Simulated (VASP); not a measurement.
A run of VASP 6.6.1 is set up as follows.

File INCAR:

```
SYSTEM = TiGe
PREC = Accurate ; ENCUT = 500
EDIFF = 1E-6 ; ISMEAR = 0
SIGMA = 0.01 ; LREAL = .FALSE.
LASPH = .TRUE. ; NELM = 120
ALGO = Normal ; ISIF = 2
LWAVE = .FALSE. ; LCHARG = .TRUE.
GGA = PS ; LELF = .TRUE.
LVHAR = .TRUE. ; NBANDS = 20
GGA_COMPAT = .FALSE.
```

The input KPOINTS:

```
regular mesh
0
G
  10 10 10
  0 0 0
```

File POSCAR:

```
TiGe
1.0
    0.0000000000      2.8063980835      2.8063980835
    2.8063980835      0.0000000000      2.8063980835
    2.8063980835      2.8063980835      0.0000000000
Ti Ge
1 1
Direct
    0.0000000000      0.0000000000      0.0000000000
    0.2500000000      0.2500000000      0.2500000000
```

Potentials or basis: VASP PAW PBE potentials, release 64 (Ti_sv, Ge_d).

Command:

```console
$ cat potpaw_PBE.64/Ti_sv/POTCAR potpaw_PBE.64/Ge_d/POTCAR > POTCAR
$ mpirun -np 1 vasp_std > vasp.out
```

Question: Predict the band gap on the k mesh.

Answer: 0.03 eV.

Question: What does it give for the pressure?

Answer: 6.0 GPa.

Caveat: the cell stands under pressure; the PAW data sets were made with another functional, which shifts forces and pressure a little. A k mesh can miss the band edges.

Time and hardware: the PBEsol single point behind this (2 atoms in its input) took 64 s on one MPI rank of Intel Xeon 8481C. The host was shared with other jobs.
